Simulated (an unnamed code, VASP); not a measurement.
# ZnS in VASP and in the unnamed code

```
Zn S
1.0
     1.90363    1.09906    9.35413
    -1.90363    1.09906    9.35413
     0.00000   -2.19812    9.35413
Zn S
3 3
Direct
  0.99998 0.99998 0.99998
  0.22228 0.22228 0.22228
  0.44458 0.44458 0.44458
  0.07970 0.07970 0.07970
  0.52427 0.52427 0.52427
  0.30183 0.30183 0.30183
```

Change from the starting cell: all S atoms moved -0.100 Å, as atom 4 along Cartesian [0 0 1].

Alike in both runs: task single point; functional r2SCAN; k mesh 6 × 6 × 6; occupations gaussian, width 0.05 eV; no spin polarisation.

```csv
,VASP,unnamed code
version,VASP 6.6.1,unnamed code
potentials or method,"VASP PAW PBE potentials, release 64 (Zn, S)","scalar-relativistic, plane waves, PAW"
plane-wave cutoff (eV),520,500
valence electrons in the cell,54,54
```

```csv
,VASP,unnamed code,unnamed code less VASP
gap on the k mesh at the Fermi level (eV),2.71,2.70,-0.010
least direct gap on the mesh (eV),2.71,2.70,-0.010
pressure (GPa),0.5,0.4,-0.07
"traceless stress, the component that is largest in VASP (GPa)",3.38,3.36,-0.028
rms of the force components (eV/Å),0.435,0.428,-0.0075
```

VASP's potentials were made for PBE, not for r2SCAN. Atom by atom the forces differ by 0.008 eV/Å (rms over components).

How long it took:

|  | VASP | unnamed code |
| --- | --- | --- |
| wall time | not given | 32 s |
| run on | 1 core | 1 thread |
| processor | Intel Xeon 6975P-C (Granite Rapids) | Arm Neoverse V1 |
| launch command | `mpirun -np 1 vasp_std > vasp.out` | `dft run input.yaml --threads 1 --pin off --max-ram 2560MiB --backend cpu --events-out ev --progress --plain --runs-dir out` |

Each time is that of a single run on a host shared with other jobs, which can slow it. A time includes anything else that the run computed. The unnamed code was a development build.
